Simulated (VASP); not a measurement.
# Ti in VASP: settings compared

Aim: see how the results for Ti move with the level of theory and the settings. Levels: PBEsol, r2SCAN. Tasks: single point.

Program: VASP 6.6.1. These are calculated values, not measurements. Logs are shortened: lines on timing, memory, paths and dates and some standing lists are left out, and cuts for length are marked.

**1. The cell of the first run**

The cell holds a slab with vacuum, 7 atoms: a = 2.900 Å, b = 2.900 Å, c = 28.773 Å, α = 90.00°, β = 90.00°, γ = 120.00°.

**2. Single point, PBEsol**

Input file INCAR:

```
PREC = Accurate
ENCUT = 400
EDIFF = 1E-6
ISMEAR = 0
SIGMA = 0.1
LREAL = False
LASPH = True
NELM = 120
ALGO = Normal
ISIF = 2
LWAVE = False
LCHARG = False
LDIPOL = True
IDIPOL = 3
DIPOL = 0.5 0.5 0.500
GGA = PS
NBANDS = 51
GGA_COMPAT = False
NELMDL = -8
```

Input file KPOINTS:

```
Automatic mesh
0
Gamma
  12 12 1
```

Input file POSCAR:

```
Ti
1.0
    2.9004352002      0.0000000000      0.0000000000
   -1.4502176001      2.5118505654      0.0000000000
    0.0000000000      0.0000000000     28.7729713409
Ti
7
Direct
    0.6666666667      0.3333333333      0.2606612960
    0.3333333333      0.6666666667      0.3404408640
    0.6666666667      0.3333333333      0.4202204320
    0.3333333333      0.6666666667      0.5000000000
    0.6666666667      0.3333333333      0.5797795680
    0.3333333333      0.6666666667      0.6595591360
    0.6666666667      0.3333333333      0.7393387040
```

Potentials or basis: VASP PAW PBE potentials, release 64 (Ti_sv).

Run with:

```
$ cat potpaw_PBE.64/Ti_sv/POTCAR > POTCAR
$ mpirun -np 1 vasp_std > vasp.out
```

OUTCAR:

```text
PREC = Accurate
   ENCUT = 400
   EDIFF = 1E-6
   ISMEAR = 0
   LREAL = False
   LASPH = True
   NELM = 120
   ISIF = 2
   GGA = PS
   NELMDL = -8

 ion  position               nearest neighbor table
   1  0.667  0.333  0.261-   2 2.84   2 2.84   2 2.84
   2  0.333  0.667  0.340-   1 2.84   3 2.84   1 2.84   3 2.84   1 2.84   3 2.84
   3  0.667  0.333  0.420-   2 2.84   4 2.84   2 2.84   4 2.84   2 2.84   4 2.84
   4  0.333  0.667  0.500-   3 2.84   5 2.84   3 2.84   5 2.84   3 2.84   5 2.84
   5  0.667  0.333  0.580-   4 2.84   6 2.84   4 2.84   6 2.84   4 2.84   6 2.84
   6  0.333  0.667  0.660-   5 2.84   7 2.84   5 2.84   7 2.84   5 2.84   7 2.84
   7  0.667  0.333  0.739-   6 2.84   6 2.84   6 2.84

  LATTYP: Found a hexagonal cell.
 ALAT       =     2.9004352002
 C/A-ratio  =     9.9202255368

  Lattice vectors:

 A1 = (   2.9004352002,   0.0000000000,   0.0000000000)
 A2 = (  -1.4502176001,   2.5118505654,   0.0000000000)
 A3 = (   0.0000000000,   0.0000000000,  28.7729713409)

Analysis of symmetry for initial positions (statically):
=====================================================================
 Subroutine PRICEL returns:
 Original cell was already a primitive cell.

 Routine SETGRP: Setting up the symmetry group for a
 hexagonal supercell.

 Subroutine GETGRP returns: Found 12 space group operations
 (whereof 12 operations were pure point group operations)
 out of a pool of 24 trial point group operations.

The static configuration has the point symmetry D_3h.

Analysis of symmetry for dynamics (positions and initial velocities):
=====================================================================
 Subroutine PRICEL returns:
 Original cell was already a primitive cell.

 Routine SETGRP: Setting up the symmetry group for a
 hexagonal supercell.

 Subroutine GETGRP returns: Found 12 space group operations
 (whereof 12 operations were pure point group operations)
 out of a pool of 24 trial point group operations.

The dynamic configuration has the point symmetry D_3h.

 Subroutine INISYM returns: Found 12 space group operations
 (whereof 12 operations are pure point group operations),
 and found     1 'primitive' translations

----------------------------------------------------------------------------------------

                                     Primitive cell

  volume of cell :     209.6243

  direct lattice vectors                    reciprocal lattice vectors
     2.900435200  0.000000000  0.000000000     0.344775846  0.199056428  0.000000000
    -1.450217600  2.511850565  0.000000000     0.000000000  0.398112855  0.000000000
     0.000000000  0.000000000 28.772971341     0.000000000  0.000000000  0.034754839

  length of vectors
     2.900435200  2.900435200 28.772971341     0.398112855  0.398112855  0.034754839

  position of ions in fractional coordinates (direct lattice)
     0.666666667  0.333333333  0.260661296
     0.333333333  0.666666667  0.340440864
     0.666666667  0.333333333  0.420220432
     0.333333333  0.666666667  0.500000000
     0.666666667  0.333333333  0.579779568
     0.333333333  0.666666667  0.659559136
     0.666666667  0.333333333  0.739338704

  ion indices of the primitive-cell ions
   primitive index   ion index
                 1           1
                 2           2
                 3           3
                 4           4
                 5           5
                 6           6
                 7           7

----------------------------------------------------------------------------------------

 KPOINTS: Automatic mesh

Automatic generation of k-mesh.
 Grid dimensions read from file:
 generate k-points for:   12   12    1

 Generating k-lattice:

  Cartesian coordinates                     Fractional coordinates (reciprocal lattice)
     0.028731321  0.016588036  0.000000000     0.083333333 -0.000000000  0.000000000
     0.000000000  0.033176071  0.000000000     0.000000000  0.083333333  0.000000000
     0.000000000  0.000000000  0.034754839     0.000000000  0.000000000  1.000000000

  Length of vectors
     0.033176071  0.033176071  0.034754839

  Shift w.r.t. Gamma in fractional coordinates (k-lattice)
     0.000000000  0.000000000  0.000000000

 Subroutine IBZKPT returns following result:
 ===========================================

 Found     19 irreducible k-points:

 Following reciprocal coordinates:
            Coordinates               Weight
  0.000000  0.000000  0.000000      1.000000
  0.083333  0.000000  0.000000      6.000000
  0.166667  0.000000  0.000000      6.000000
  0.250000 -0.000000  0.000000      6.000000
  0.333333  0.000000  0.000000      6.000000
  0.416667  0.000000  0.000000      6.000000
[... 11 lines left out ...]
  0.333333  0.250000  0.000000     12.000000
  0.333333  0.333333  0.000000      2.000000
   k-points           NKPTS =     19   k-points in BZ     NKDIM =     19   number of bands    NBANDS=     51
   number of dos      NEDOS =    301   number of ions     NIONS =      7
   total plane-waves  NPLWV =  76800
   dimension x,y,z NGX =    20 NGY =   20 NGZ =  192
   dimension x,y,z NGXF=    40 NGYF=   40 NGZF=  384
   ions per type =               7
   NGX,Y,Z   is equivalent  to a cutoff of  11.46, 11.46, 11.09 a.u.
   NGXF,Y,Z  is equivalent  to a cutoff of  22.93, 22.93, 22.19 a.u.
 SYSTEM =  unknown system
   PREC   = accura    normal or accurate (medium, high low for compatibility)
   ISTART =      0    job   : 0-new  1-cont  2-samecut
   ICHARG =      2    charge: 1-file 2-atom 10-const
   ISPIN  =      1    spin polarized calculation?
   LNONCOLLINEAR =      F non collinear calculations
   LSORBIT =      F    spin-orbit coupling
   LASPH  =      T    aspherical Exc in radial PAW
   ENCUT  =  400.0 eV  29.40 Ry    5.42 a.u.   4.73  4.73 46.92*2*pi/ulx,y,z
   NELM   =    120;   NELMIN=  2; NELMDL= -8     # of ELM steps
   EDIFF  = 0.1E-05   stopping-criterion for ELM
   LREAL  =      F    real-space projection
   EDIFFG = 0.1E-04   stopping-criterion for IOM
   NSW    =      0    number of steps for IOM
   IBRION =     -1    ionic relax: 0-MD 1-quasi-New 2-CG
   NFREE  =      0    steps in history (QN), initial steepest desc. (CG)
   ISIF   =      2    stress and relaxation
   ISYM   =      2    0-nonsym 1-usesym 2-fastsym
   POTIM  = 0.5000    time-step for ionic-motion
   TEBEG  =    0.0;   TEEND  =   0.0 temperature during run
   PSTRESS=    0.0 pullay stress
   NELECT =      84.0000    total number of electrons
   NUPDOWN=      -1.0000    fix difference up-down
   EMIN   =  10.00;   EMAX   =-10.00  energy-range for DOS
   EFERMI =   0.00;   METHOD = LEGACY
   ISMEAR =     0;   SIGMA  =   0.10  broadening in eV -4-tet -1-fermi 0-gaus
   EFERMI_NEDOS =   21; number of points for ismear=-14 and -15
   IALGO  =     38    algorithm
   IMIX   =      4    mixing-type and parameters
     AMIX     =   0.40;   BMIX     =  1.00
     AMIX_MAG =   1.60;   BMIX_MAG =  1.00
  volume/ion in A,a.u.               =      29.95       202.09
  Fermi-wavevector in a.u.,A,eV,Ry     =   1.206945  2.280795 19.819817  1.456715
  Thomas-Fermi vector in A             =   2.342597
   LORBIT       =      0    0 simple, 1 ext, 2 COOP (PROOUT), +10 PAW based schemes
   GGA     = PS    functional components
   LHFCALC =     F    Hartree Fock is set to
   AEXX    =    0.0000 exact exchange contribution
   IVDW    =     0    specifies the selected vdW correction
   LEPSILON=     F    determine dielectric tensor
   LRPA    =     F    only Hartree local field effects (RPA)
 non-spin polarized calculation
 Gauss-broadening in eV      SIGMA  =   0.10
  energy-cutoff  :      400.00
  volume of cell :      209.62
 maximum number of plane-waves:      3840
 NGX is ok and might be reduce to    20

 number of electron      84.0000002 magnetization

 dipolmoment           0.000000      0.000000      0.000000 electrons x Angstroem

 Free energy of the ion-electron system (eV)
  ---------------------------------------------------
  ext. energy  EPLUGINS =         0.00000000
  ---------------------------------------------------
  free energy    TOTEN  =       -56.28657721 eV

  energy without entropy =      -56.23065335  energy(sigma->0) =      -56.25861528

 E-fermi :   2.9115     XC(G=0):  -7.3395

 val. band max:        2.9062846708   @ k =   0.1667   0.0000   0.0000
 cond. band min:       2.9220833493   @ k =   0.0833   0.0833   0.0000
 fundamental gap:      0.0157986786
 Fermi energy:         2.9114867850

 k-point     1 :       0.0000    0.0000    0.0000
  band No.  band energies     occupation
      1     -53.7573      2.00000
      2     -53.7572      2.00000
      3     -53.6353      2.00000
      4     -53.5733      2.00000
      5     -53.5419      2.00000
      6     -53.4871      2.00000
[... 43 lines left out ...]
     50       3.6915      0.00000
     51       3.7715      0.00000

 k-point     2 :       0.0833    0.0000    0.0000
  band No.  band energies     occupation
      1     -53.7511      2.00000
      2     -53.7511      2.00000
      3     -53.6277      2.00000
      4     -53.5665      2.00000
      5     -53.5364      2.00000
      6     -53.4830      2.00000
[... 43 lines left out ...]
     50       3.7924      0.00000
     51       3.8225      0.00000

 k-point     3 :       0.1667    0.0000    0.0000
  band No.  band energies     occupation
      1     -53.7344      2.00000
      2     -53.7344      2.00000
      3     -53.6066      2.00000
      4     -53.5479      2.00000
      5     -53.5214      2.00000
      6     -53.4715      2.00000
[... 43 lines left out ...]
     50       3.9401      0.00000
     51       3.9606      0.00000
[... 757 lines left out ...]
 k-point    18 :       0.3333    0.2500    0.0000
  band No.  band energies     occupation
      1     -53.6573      2.00000
      2     -53.6572      2.00000
      3     -53.4999      2.00000
      4     -53.4525      2.00000
      5     -53.4506      2.00000
      6     -53.4272      2.00000
[... 43 lines left out ...]
     50       3.3951      0.00000
     51       4.3536      0.00000

 k-point    19 :       0.3333    0.3333    0.0000
  band No.  band energies     occupation
      1     -53.6543      2.00000
      2     -53.6543      2.00000
      3     -53.4952      2.00000
      4     -53.4477      2.00000
      5     -53.4476      2.00000
      6     -53.4268      2.00000
[... 43 lines left out ...]
     50       3.2099      0.00002
     51       4.4642      0.00000

------------------------ aborting loop because EDIFF is reached ----------------------------------------

 vacuum level on the upper side and lower side of the slab       (xc-potential included)        -0.243        -0.243

  FORCE on cell =-STRESS in cart. coord.  units (eV):
  Direction    XX          YY          ZZ          XY          YZ          ZX
  --------------------------------------------------------------------------------------
  -------------------------------------------------------------------------------------
  Total       -2.5551663     -2.5551663     -2.8117465      0.0000000      0.0000000      0.0000000
  in kB      -19.5293626    -19.5293626    -21.4904277      0.0000000      0.0000000      0.0000000
  external PRESSURE =     -20.1830510 kB  Pullay stress =       0.0000000 kB

 VOLUME and BASIS-vectors are now :
 -----------------------------------------------------------------------------
  energy-cutoff  :      400.00
  volume of cell :      209.62
      direct lattice vectors                 reciprocal lattice vectors
     2.900435200  0.000000000  0.000000000     0.344775846  0.199056428  0.000000000
    -1.450217600  2.511850565  0.000000000     0.000000000  0.398112855  0.000000000
     0.000000000  0.000000000 28.772971341     0.000000000  0.000000000  0.034754839

 POSITION                                       TOTAL-FORCE (eV/Angst)
 -----------------------------------------------------------------------------------
      1.45022      0.83728      7.50000         0.000000     -0.000000      0.566380
     -0.00000      1.67457      9.79550        -0.000000     -0.000000     -0.660322
      1.45022      0.83728     12.09099         0.000000      0.000000      0.096597
     -0.00000      1.67457     14.38649        -0.000000      0.000000      0.000000
      1.45022      0.83728     16.68198         0.000000      0.000000     -0.096597
     -0.00000      1.67457     18.97748        -0.000000      0.000000      0.660322
      1.45022      0.83728     21.27297         0.000000     -0.000000     -0.566380
 -----------------------------------------------------------------------------------
    total drift:                                0.000000     -0.000000      0.000000

  FREE ENERGIE OF THE ION-ELECTRON SYSTEM (eV)
  ---------------------------------------------------
  free  energy   TOTEN  =       -56.2865772116 eV

  energy  without entropy=      -56.2306533529  energy(sigma->0) =      -56.25861528

 vacuum level on the upper side and lower side of the slab         7.312         7.312
```

Wall time 13 min (1 thread of Intel Xeon 8259CL, shared host); peak memory 0.27 GiB.

What came out:

```yaml
Free_energy: -56.2866 eV
Largest_force: 0.660 eV/Å
Band_gap_on_the_k_mesh: zero (bands 42 and 43 overlap by 1.00 eV)
```

Forces in eV/Å, atoms in the order of the input:
```
Ti   0.000  0.000  0.566
Ti   0.000  0.000 -0.660
Ti   0.000  0.000  0.097
Ti   0.000  0.000  0.000
Ti   0.000  0.000 -0.097
Ti   0.000  0.000  0.660
Ti   0.000  0.000 -0.566
```

Caveat: the PAW data sets were made with another functional, which shifts forces and pressure a little.

**3. Single point, r2SCAN**

Input file POSCAR:

```
Ti
1.0
    2.9004352002      0.0000000000      0.0000000000
   -1.4502176001      2.5118505654      0.0000000000
    0.0000000000      0.0000000000     24.1819808939
Ti
5
Direct
    0.6666666667      0.3333333333      0.3101482890
    0.3333333333      0.6666666667      0.4050741445
    0.6666666667      0.3333333333      0.5000000000
    0.3333333333      0.6666666667      0.5949258555
    0.6666666667      0.3333333333      0.6898517110
```

Input file INCAR.step1:

```
SYSTEM = Ti
PREC     = Accurate       ! precision mode
ENCUT    = 440            ! plane-wave cutoff, eV
ISMEAR   = 0              ! smearing method
SIGMA    = 0.1            ! smearing width, eV
LREAL    = .FALSE.        ! projectors in reciprocal space
LASPH    = .TRUE.         ! aspherical terms in the spheres
NELM     = 120            ! most SCF steps
LDIPOL   = .TRUE.       
IDIPOL   = 3            
DIPOL    = 0.5 0.5 0.500
NBANDS   = 38             ! bands
GGA      = PE             ! functional
ALGO     = Normal         ! electronic algorithm
EDIFF    = 1E-5           ! SCF threshold, eV
LWAVE    = .TRUE.         ! write WAVECAR
LCHARG   = .FALSE.        ! write CHGCAR
GGA_COMPAT= .FALSE.      
NELMDL   = -8
```

Input file INCAR.step2:

```
SYSTEM = Ti
PREC     = Accurate       ! precision mode
ENCUT    = 440            ! plane-wave cutoff, eV
EDIFF    = 1E-6           ! SCF threshold, eV
ISMEAR   = 0              ! smearing method
SIGMA    = 0.1            ! smearing width, eV
LREAL    = .FALSE.        ! projectors in reciprocal space
LASPH    = .TRUE.         ! aspherical terms in the spheres
NELM     = 120            ! most SCF steps
ALGO     = Normal         ! electronic algorithm
ISIF     = 2              ! what is computed and relaxed
LWAVE    = .FALSE.        ! write WAVECAR
LCHARG   = .FALSE.        ! write CHGCAR
LDIPOL   = .TRUE.       
IDIPOL   = 3            
DIPOL    = 0.5 0.5 0.500
METAGGA  = R2SCAN         ! meta-GGA
LMIXTAU  = .TRUE.       
NBANDS   = 38             ! bands
ISTART   = 1            
GGA_COMPAT= .FALSE.
```

Input file KPOINTS:

```
regular mesh
0
G
  12 12 1
  0 0 0
```

Potentials or basis: VASP PAW PBE potentials, release 64 (Ti_sv).

Run with:

```
$ cat potpaw_PBE.64/Ti_sv/POTCAR > POTCAR
$ cp INCAR.step1 INCAR
$ mpirun -np 1 vasp_std > vasp.out
$ cp INCAR.step2 INCAR
$ mpirun -np 1 vasp_std > vasp.out
```

OUTCAR:

```text
SYSTEM = Ti
   PREC = Accurate
   ENCUT = 440
   EDIFF = 1E-6
   ISMEAR = 0
   LREAL = .FALSE.
   LASPH = .TRUE.
   NELM = 120
   ISIF = 2
   METAGGA = R2SCAN
   ISTART = 1

 ion  position               nearest neighbor table
   1  0.667  0.333  0.310-   2 2.84   2 2.84   2 2.84
   2  0.333  0.667  0.405-   1 2.84   3 2.84   1 2.84   3 2.84   1 2.84   3 2.84
   3  0.667  0.333  0.500-   2 2.84   4 2.84   2 2.84   4 2.84   2 2.84   4 2.84
   4  0.333  0.667  0.595-   3 2.84   5 2.84   3 2.84   5 2.84   3 2.84   5 2.84
   5  0.667  0.333  0.690-   4 2.84   4 2.84   4 2.84

[... 982 lines left out ...]
  -------------------------------------------------------------------------------------
  Total        0.2671777      0.2671777     -0.5113157     -0.0000000      0.0000000     -0.0000000
  in kB        2.4297516      2.4297516     -4.6499780     -0.0000000      0.0000000     -0.0000000
  external PRESSURE =       0.0698417 kB  Pullay stress =       0.0000000 kB

 VOLUME and BASIS-vectors are now :
 -----------------------------------------------------------------------------
  energy-cutoff  :      440.00
  volume of cell :      176.18
      direct lattice vectors                 reciprocal lattice vectors
     2.900435200  0.000000000  0.000000000     0.344775846  0.199056428  0.000000000
    -1.450217600  2.511850565  0.000000000     0.000000000  0.398112855  0.000000000
     0.000000000  0.000000000 24.181980894     0.000000000  0.000000000  0.041353105

 POSITION                                       TOTAL-FORCE (eV/Angst)
 -----------------------------------------------------------------------------------
      1.45022      0.83728      7.50000         0.000000      0.000000      0.363256
     -0.00000      1.67457      9.79550        -0.000000      0.000000     -0.679367
      1.45022      0.83728     12.09099        -0.000000      0.000000      0.000000
     -0.00000      1.67457     14.38649        -0.000000      0.000000      0.679367
      1.45022      0.83728     16.68198        -0.000000     -0.000000     -0.363256
 -----------------------------------------------------------------------------------
    total drift:                                0.000000     -0.000000      0.000000

  FREE ENERGIE OF THE ION-ELECTRON SYSTEM (eV)
  ---------------------------------------------------
  free  energy   TOTEN  =       -62.6137597912 eV

  energy  without entropy=      -62.5655656356  energy(sigma->0) =      -62.58966271

 vacuum level on the upper side and lower side of the slab         6.589         6.589
```

OUTCAR.step1:

```text
SYSTEM = Ti
   PREC = Accurate
   ENCUT = 440
   ISMEAR = 0
   LREAL = .FALSE.
   LASPH = .TRUE.
   NELM = 120
   GGA = PE
[... 1009 lines left out ...]
     -0.00000      1.67457     14.38649         0.000000      0.000000      0.696151
      1.45022      0.83728     16.68198         0.000000     -0.000000     -0.383239
 -----------------------------------------------------------------------------------
    total drift:                                0.000000     -0.000000      0.000000

  FREE ENERGIE OF THE ION-ELECTRON SYSTEM (eV)
  ---------------------------------------------------
  free  energy   TOTEN  =       -37.2736888555 eV

  energy  without entropy=      -37.2232723400  energy(sigma->0) =      -37.24848060

 vacuum level on the upper side and lower side of the slab         5.895         5.895
```

OSZICAR.step1:

```text
N       E                     dE             d eps       ncg     rms          rms(c)
DAV:   1     0.732654213967E+03    0.73265E+03   -0.30924E+04  1612   0.155E+03
DAV:   2     0.598462573498E+02   -0.67281E+03   -0.66024E+03  1504   0.510E+02
DAV:   3    -0.263156418967E+02   -0.86162E+02   -0.83920E+02  2468   0.161E+02
[... 17 lines left out ...]
DAV:  21    -0.372736266328E+02    0.25831E-04   -0.18451E-04  1920   0.963E-02    0.190E-02
DAV:  22    -0.372736052959E+02    0.21337E-04   -0.73546E-05  1478   0.637E-02    0.131E-02
DAV:  23    -0.372736324999E+02   -0.27204E-04   -0.16754E-05  1100   0.368E-02    0.176E-02
DAV:  24    -0.372736795259E+02   -0.47026E-04   -0.31425E-05  1310   0.429E-02    0.577E-03
DAV:  25    -0.372736888555E+02   -0.93296E-05   -0.22521E-06   934   0.113E-02
   1 F= -.37273689E+02 E0= -.37248481E+02  d E =-.504165E-01
```

Wall time 31 min (1 thread of Intel Xeon 8259CL, shared host); peak memory 0.27 GiB.

What came out:

* Free energy: -62.6138 eV
* Largest force: 0.679 eV/Å
* Band gap on the k mesh: zero (bands 30 and 31 overlap by 0.98 eV)

Forces in eV/Å, atoms in the order of the input:
```
Ti   0.000  0.000  0.363
Ti   0.000  0.000 -0.679
Ti   0.000  0.000  0.000
Ti   0.000  0.000  0.679
Ti   0.000  0.000 -0.363
```

Caveat: the PAW data sets were made with another functional, which shifts forces and pressure a little.
